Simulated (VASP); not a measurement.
# Cd26SbTe27 (a cell with a defect) in VASP: notebook, part 2 of 2

VASP 6.6.1.

## Step 3: Electric field gradients, PBE

File INCAR:

```
  PREC = Accurate
  ENCUT = 520
  EDIFF = 1E-8
  ISMEAR = -1
  SIGMA = 0.01
  LREAL = Auto
  LASPH = True
  NELM = 100
  ALGO = Normal
  ISIF = 2
  LWAVE = False
  LCHARG = False
  GGA = PE
  LEFG = True
  NBANDS = 272
  LUSENCCL = False
```

File KPOINTS:

```
Automatic mesh
0
Gamma
  2 2 2
```

File POSCAR:

```
Cd26SbTe27
1.0
    0.0000000000      9.6150000000      9.6150000000
    9.6150000000      0.0000000000      9.6150000000
    9.6150000000      9.6150000000      0.0000000000
Sb Cd Te
1 26 27
Direct
    0.0000000000      0.0000000000      0.0000000000
    0.0000000000      0.0000000000      0.3333333333
    0.0000000000      0.0000000000      0.6666666667
    0.0000000000      0.3333333333      0.0000000000
    0.0000000000      0.3333333333      0.3333333333
    0.0000000000      0.3333333333      0.6666666667
    0.0000000000      0.6666666667      0.0000000000
    0.0000000000      0.6666666667      0.3333333333
    0.0000000000      0.6666666667      0.6666666667
    0.3333333333      0.0000000000      0.0000000000
    0.3333333333      0.0000000000      0.3333333333
    0.3333333333      0.0000000000      0.6666666667
    0.3333333333      0.3333333333      0.0000000000
    0.3333333333      0.3333333333      0.3333333333
    0.3333333333      0.3333333333      0.6666666667
    0.3333333333      0.6666666667      0.0000000000
    0.3333333333      0.6666666667      0.3333333333
    0.3333333333      0.6666666667      0.6666666667
    0.6666666667      0.0000000000      0.0000000000
    0.6666666667      0.0000000000      0.3333333333
    0.6666666667      0.0000000000      0.6666666667
    0.6666666667      0.3333333333      0.0000000000
    0.6666666667      0.3333333333      0.3333333333
    0.6666666667      0.3333333333      0.6666666667
    0.6666666667      0.6666666667      0.0000000000
    0.6666666667      0.6666666667      0.3333333333
    0.6666666667      0.6666666667      0.6666666667
    0.0833333333      0.0833333333      0.0833333333
    0.0833333333      0.0833333333      0.4166666667
    0.0833333333      0.0833333333      0.7500000000
    0.0833333333      0.4166666667      0.0833333333
    0.0833333333      0.4166666667      0.4166666667
    0.0833333333      0.4166666667      0.7500000000
    0.0833333333      0.7500000000      0.0833333333
    0.0833333333      0.7500000000      0.4166666667
    0.0833333333      0.7500000000      0.7500000000
    0.4166666667      0.0833333333      0.0833333333
    0.4166666667      0.0833333333      0.4166666667
    0.4166666667      0.0833333333      0.7500000000
    0.4166666667      0.4166666667      0.0833333333
    0.4166666667      0.4166666667      0.4166666667
    0.4166666667      0.4166666667      0.7500000000
    0.4166666667      0.7500000000      0.0833333333
    0.4166666667      0.7500000000      0.4166666667
    0.4166666667      0.7500000000      0.7500000000
    0.7500000000      0.0833333333      0.0833333333
    0.7500000000      0.0833333333      0.4166666667
    0.7500000000      0.0833333333      0.7500000000
    0.7500000000      0.4166666667      0.0833333333
    0.7500000000      0.4166666667      0.4166666667
    0.7500000000      0.4166666667      0.7500000000
    0.7500000000      0.7500000000      0.0833333333
    0.7500000000      0.7500000000      0.4166666667
    0.7500000000      0.7500000000      0.7500000000
```

Potentials or basis: VASP PAW PBE potentials, release 64 (Sb, Cd, Te).

Launch:

```bash
> cat potpaw_PBE.64/Sb/POTCAR potpaw_PBE.64/Cd/POTCAR potpaw_PBE.64/Te/POTCAR > POTCAR
> mpirun -np 1 vasp_std > vasp.out
```

OUTCAR:

```text
PREC = Accurate
   ENCUT = 520
   EDIFF = 1E-8
   ISMEAR = -1
   LREAL = Auto
   LASPH = True
   NELM = 100
   ISIF = 2
   GGA = PE

 ion  position               nearest neighbor table
   1  0.000  0.000  0.000-  28 2.78  30 2.78  34 2.78  46 2.78
   2  0.000  0.000  0.333-  28 2.78  29 2.78  35 2.78  47 2.78
   3  0.000  0.000  0.667-  30 2.78  29 2.78  36 2.78  48 2.78
   4  0.000  0.333  0.000-  28 2.78  31 2.78  33 2.78  49 2.78
   5  0.000  0.333  0.333-  29 2.78  31 2.78  50 2.78  32 2.78
   6  0.000  0.333  0.667-  30 2.78  32 2.78  33 2.78  51 2.78
[... 46 lines left out ...]
  53  0.750  0.750  0.417-   8 2.78  20 2.78  26 2.78  27 2.78
  54  0.750  0.750  0.750-  27 2.78  21 2.78  25 2.78   9 2.78

  LATTYP: Found a face centered cubic cell.
 ALAT       =    19.2300000000

  Lattice vectors:

 A1 = (   0.0000000000,   9.6150000000,   9.6150000000)
 A2 = (   9.6150000000,   0.0000000000,   9.6150000000)
 A3 = (   9.6150000000,   9.6150000000,   0.0000000000)

Analysis of symmetry for initial positions (statically):
=====================================================================
 Subroutine PRICEL returns:
 Original cell was already a primitive cell.

 Routine SETGRP: Setting up the symmetry group for a
 face centered cubic supercell.

 Subroutine GETGRP returns: Found 24 space group operations
 (whereof 24 operations were pure point group operations)
 out of a pool of 48 trial point group operations.

The static configuration has the point symmetry T_d .

Analysis of symmetry for dynamics (positions and initial velocities):
=====================================================================
 Subroutine PRICEL returns:
 Original cell was already a primitive cell.

 Routine SETGRP: Setting up the symmetry group for a
 face centered cubic supercell.

 Subroutine GETGRP returns: Found 24 space group operations
 (whereof 24 operations were pure point group operations)
 out of a pool of 48 trial point group operations.

The dynamic configuration has the point symmetry T_d .

 Subroutine INISYM returns: Found 24 space group operations
 (whereof 24 operations are pure point group operations),
 and found     1 'primitive' translations

----------------------------------------------------------------------------------------

                                     Primitive cell

  volume of cell :    1777.7794

  direct lattice vectors                    reciprocal lattice vectors
     0.000000000  9.615000000  9.615000000    -0.052002080  0.052002080  0.052002080
     9.615000000  0.000000000  9.615000000     0.052002080 -0.052002080  0.052002080
     9.615000000  9.615000000  0.000000000     0.052002080  0.052002080 -0.052002080

  length of vectors
    13.597663402 13.597663402 13.597663402     0.090070245  0.090070245  0.090070245

  position of ions in fractional coordinates (direct lattice)
     0.000000000  0.000000000  0.000000000
     0.000000000  0.000000000  0.333333333
     0.000000000  0.000000000  0.666666667
     0.000000000  0.333333333  0.000000000
     0.000000000  0.333333333  0.333333333
     0.000000000  0.333333333  0.666666667
[... 190 lines left out ...]
 NGX is ok and might be reduce to   108

 number of electron     478.9999880 magnetization

 Free energy of the ion-electron system (eV)
  ---------------------------------------------------
  ext. energy  EPLUGINS =         0.00000000
  ---------------------------------------------------
  free energy    TOTEN  =      -127.68063816 eV

  energy without entropy =     -127.67946941  energy(sigma->0) =     -127.68005378

 E-fermi :   4.3318     XC(G=0):  -8.7428

 val. band max:        4.2899327943   @ k =   0.0000   0.0000   0.0000
 cond. band min:       4.3736134319   @ k =   0.5000   0.5000   0.0000
 fundamental gap:      0.0836806376
 Fermi energy:         4.3317730932

 k-point     1 :       0.0000    0.0000    0.0000
  band No.  band energies     occupation
      1      -9.3466      2.00000
      2      -8.5040      2.00000
      3      -8.4499      2.00000
      4      -8.4499      2.00000
      5      -8.4499      2.00000
      6      -8.2502      2.00000
[... 751 lines left out ...]
    250       5.5776      0.00000
    251       5.5954      0.00000
 [bands above 251 left out]

------------------------ aborting loop because EDIFF is reached ----------------------------------------

  FORCE on cell =-STRESS in cart. coord.  units (eV):
  Direction    XX          YY          ZZ          XY          YZ          ZX
  --------------------------------------------------------------------------------------
  -------------------------------------------------------------------------------------
  Total       57.4032248     57.4032248     57.4032248      0.0000000     -0.0000000      0.0000000
  in kB       51.7331606     51.7331606     51.7331606      0.0000000     -0.0000000      0.0000000
  external PRESSURE =      51.7331606 kB  Pullay stress =       0.0000000 kB

 VOLUME and BASIS-vectors are now :
 -----------------------------------------------------------------------------
  energy-cutoff  :      520.00
  volume of cell :     1777.78
      direct lattice vectors                 reciprocal lattice vectors
     0.000000000  9.615000000  9.615000000    -0.052002080  0.052002080  0.052002080
     9.615000000  0.000000000  9.615000000     0.052002080 -0.052002080  0.052002080
     9.615000000  9.615000000  0.000000000     0.052002080  0.052002080 -0.052002080

 POSITION                                       TOTAL-FORCE (eV/Angst)
 -----------------------------------------------------------------------------------
      0.00000      0.00000      0.00000         0.000000      0.000000      0.000000
      3.20500      3.20500      0.00000         0.098952      0.098952     -0.076804
      6.41000      6.41000      0.00000        -0.098952     -0.098952     -0.076804
      3.20500      0.00000      3.20500         0.098952     -0.076804      0.098952
      6.41000      3.20500      3.20500         0.003847     -0.003847     -0.003847
      9.61500      6.41000      3.20500         0.076804     -0.098952      0.098952
[... 46 lines left out ...]
     11.21750     11.21750     14.42250        -0.021861     -0.021861      0.029984
     14.42250     14.42250     14.42250         0.000000      0.000000      0.000000
 -----------------------------------------------------------------------------------
    total drift:                               -0.000007     -0.000007     -0.000007

  FREE ENERGIE OF THE ION-ELECTRON SYSTEM (eV)
  ---------------------------------------------------
  free  energy   TOTEN  =      -127.6806381611 eV

  energy  without entropy=     -127.6794694061  energy(sigma->0) =     -127.68005378

 Electric field gradients (V/A^2)
---------------------------------------------------------------------
 ion       V_xx      V_yy      V_zz      V_xy      V_xz      V_yz
---------------------------------------------------------------------
   1      -0.000     0.000     0.000    -0.000    -0.000    -0.000
   2       1.638     1.638    -3.275     7.529    -7.488    -7.488
   3       1.638     1.638    -3.275     7.529     7.490     7.490
   4       1.638    -3.275     1.638    -7.488     7.529    -7.488
   5      -0.000     0.000     0.000     0.508     0.508    -0.507
   6      -3.275     1.638     1.638    -7.488     7.490    -7.528
[... 46 lines left out ...]
  53      -2.073    -2.073     4.145    -2.985    -3.983    -3.983
  54      -0.000     0.000    -0.000    -0.000    -0.000    -0.000
---------------------------------------------------------------------

 Electric field gradients after diagonalization (V/A^2)
 (convention: |V_zz| > |V_xx| > |V_yy|)
----------------------------------------------------------------------
 ion       V_xx      V_yy      V_zz     asymmetry (V_yy - V_xx)/ V_zz
----------------------------------------------------------------------
   1       0.000     0.000    -0.000       0.000
   2      -9.336    -5.892    15.228       0.226
   3      -9.338    -5.892    15.230       0.226
   4      -9.336    -5.892    15.228       0.226
   5       0.509     0.507    -1.016       0.002
   6      -9.338    -5.891    15.228       0.226
[... 46 lines left out ...]
  53       6.817     0.913    -7.730       0.764
  54       0.000     0.000    -0.000       0.000
----------------------------------------------------------------------

           NMR quadrupolar parameters

 Cq : quadrupolar parameter    Cq=e*Q*V_zz/h
 eta: asymmetry parameters     (V_yy - V_xx)/ V_zz
 Q  : nuclear electric quadrupole moment in mb (millibarn)
----------------------------------------------------------------------
 ion       Cq(MHz)       eta       Q (mb)
----------------------------------------------------------------------
   1      -0.000       0.000       1.000
   2       0.037       0.226       1.000
   3       0.037       0.226       1.000
   4       0.037       0.226       1.000
   5      -0.002       0.002       1.000
   6       0.037       0.226       1.000
[... 46 lines left out ...]
  53      -0.019       0.764       1.000
  54      -0.000       0.000       1.000
----------------------------------------------------------------------
```

Run time: 5 min. Hardware: 1 × NVIDIA H100 80GB with 1 thread of AMD EPYC 7R13 (Zen 3), shared host; peak memory 2.9 GiB.

What came out:

| Property | Result |
| --- | --- |
| Free energy | -127.6806 eV |
| Pressure | 5.2 GPa |
| Largest force | 1.216 eV/Å |
| Band gap on the k mesh | zero (an odd number of electrons rules out a gap without spin polarisation) |
| Largest electric field gradient by atom | Sb +0.0; Cd +15.2, -1.0, -1.6, +1.2 (each value once); Te +117.7, +28.9, -7.7, -2.2, +0.0 (each value once) V/Å² |

Forces in eV/Å, atoms in the order of the input:
```
Sb   0.000  0.000  0.000
Cd   0.099  0.099 -0.077
Cd  -0.099 -0.099 -0.077
Cd   0.099 -0.077  0.099
Cd   0.004 -0.004 -0.004
Cd   0.077 -0.099  0.099
Cd  -0.099 -0.077 -0.099
Cd   0.077  0.099 -0.099
Cd   0.015 -0.015 -0.015
Cd  -0.077  0.099  0.099
Cd  -0.004  0.004 -0.004
Cd  -0.099  0.077  0.099
Cd  -0.004 -0.004  0.004
Cd   0.004  0.004  0.004
Cd   0.000  0.000  0.020
Cd  -0.099  0.099  0.077
Cd   0.000  0.020  0.000
Cd  -0.020  0.000  0.000
Cd  -0.077 -0.099 -0.099
Cd   0.099  0.077 -0.099
Cd  -0.015  0.015 -0.015
Cd   0.099 -0.099  0.077
Cd   0.020  0.000  0.000
Cd   0.000 -0.020  0.000
Cd  -0.015 -0.015  0.015
Cd   0.000  0.000 -0.020
Cd   0.015  0.015  0.015
Te   0.702  0.702  0.702
Te   0.000  0.000 -0.007
Te  -0.702 -0.702  0.702
Te   0.000 -0.007  0.000
Te   0.007  0.000  0.000
Te  -0.022  0.022 -0.030
Te  -0.702  0.702 -0.702
Te  -0.022 -0.030  0.022
Te   0.030  0.022  0.022
Te  -0.007  0.000  0.000
Te   0.000  0.007  0.000
Te   0.022 -0.022 -0.030
Te   0.000  0.000  0.007
Te  -0.003 -0.003 -0.003
Te   0.003  0.003 -0.003
Te   0.022 -0.030 -0.022
Te   0.003 -0.003  0.003
Te   0.030 -0.022 -0.022
Te   0.702 -0.702 -0.702
Te  -0.030 -0.022  0.022
Te   0.022  0.030  0.022
Te  -0.030  0.022 -0.022
Te  -0.003  0.003  0.003
Te  -0.022  0.030 -0.022
Te   0.022  0.022  0.030
Te  -0.022 -0.022  0.030
Te   0.000  0.000  0.000
```

Levels at points of the mesh, in eV from the Fermi level:
```tsv
k point	band 235	band 236	band 237	band 238	band 239	band 240	band 241	band 242	band 243	band 244
(0.00, 0.00, 0.00)	-2.18	-1.75	-1.59	-1.59	-1.59	-0.53	-0.04	-0.04	-0.04	0.41
(0.50, 0.00, 0.00)	-1.89	-1.89	-1.80	-1.80	-1.25	0.22	0.35	0.36	0.36	0.38
(0.50, 0.50, 0.00)	-1.98	-1.98	-1.95	-1.94	-1.05	0.04	0.71	0.71	1.00	1.02
```

Electric field gradients, principal values (V/Å²):
| atom | least | middle | greatest (by size) |
| --- | --- | --- | --- |
| 1 Sb | 0.000 | 0.000 | 0.000 |
| 2 Cd | -5.892 | -9.336 | 15.228 |
| 3 Cd | -5.892 | -9.338 | 15.230 |
| 4 Cd | -5.892 | -9.336 | 15.228 |
| 5 Cd | 0.507 | 0.509 | -1.016 |
| 6 Cd | -5.891 | -9.338 | 15.228 |
| 7 Cd | -5.892 | -9.338 | 15.230 |
| 8 Cd | -5.891 | -9.338 | 15.228 |
| 9 Cd | 0.814 | 0.816 | -1.629 |
| 10 Cd | -5.892 | -9.336 | 15.228 |
| 11 Cd | 0.507 | 0.509 | -1.016 |
| 12 Cd | -5.891 | -9.338 | 15.228 |
| 13 Cd | 0.507 | 0.509 | -1.016 |
| 14 Cd | 0.507 | 0.507 | -1.014 |
| 15 Cd | -0.270 | -0.976 | 1.246 |
| 16 Cd | -5.891 | -9.338 | 15.228 |
| 17 Cd | -0.270 | -0.976 | 1.246 |
| 18 Cd | -0.270 | -0.977 | 1.248 |
| 19 Cd | -5.892 | -9.338 | 15.230 |
| 20 Cd | -5.891 | -9.338 | 15.228 |
| 21 Cd | 0.814 | 0.816 | -1.629 |
| 22 Cd | -5.891 | -9.338 | 15.228 |
| 23 Cd | -0.270 | -0.976 | 1.246 |
| 24 Cd | -0.270 | -0.977 | 1.248 |
| 25 Cd | 0.814 | 0.816 | -1.629 |
| 26 Cd | -0.270 | -0.977 | 1.248 |
| 27 Cd | 0.814 | 0.814 | -1.627 |
| 28 Te | -58.842 | -58.842 | 117.684 |
| 29 Te | -13.479 | -15.465 | 28.944 |
| 30 Te | -58.842 | -58.842 | 117.684 |
| 31 Te | -13.479 | -15.465 | 28.944 |
| 32 Te | -13.479 | -15.466 | 28.944 |
| 33 Te | 0.912 | 6.817 | -7.730 |
| 34 Te | -58.842 | -58.842 | 117.684 |
| 35 Te | 0.912 | 6.817 | -7.730 |
| 36 Te | 0.913 | 6.817 | -7.730 |
| 37 Te | -13.479 | -15.465 | 28.944 |
| 38 Te | -13.479 | -15.466 | 28.944 |
| 39 Te | 0.912 | 6.817 | -7.730 |
| 40 Te | -13.479 | -15.466 | 28.944 |
| 41 Te | 1.089 | 1.089 | -2.179 |
| 42 Te | 1.089 | 1.089 | -2.179 |
| 43 Te | 0.912 | 6.817 | -7.730 |
| 44 Te | 1.089 | 1.089 | -2.179 |
| 45 Te | 0.913 | 6.817 | -7.730 |
| 46 Te | -58.842 | -58.842 | 117.684 |
| 47 Te | 0.912 | 6.817 | -7.730 |
| 48 Te | 0.913 | 6.817 | -7.730 |
| 49 Te | 0.912 | 6.817 | -7.730 |
| 50 Te | 1.089 | 1.089 | -2.179 |
| 51 Te | 0.913 | 6.817 | -7.730 |
| 52 Te | 0.913 | 6.817 | -7.730 |
| 53 Te | 0.913 | 6.817 | -7.730 |
| 54 Te | 0.000 | 0.000 | 0.000 |

Caveat: without QUAD_EFG the Cq values of the log hold for a quadrupole moment of 1 mb, not for the nuclei; spin-orbit coupling is left out, which moves the levels of the heavy elements; an odd number of electrons without spin polarisation forces a metal; a magnetic or distorted state may lie lower.

The gap in the log of VASP goes by the Fermi energy; the results here count the filled bands.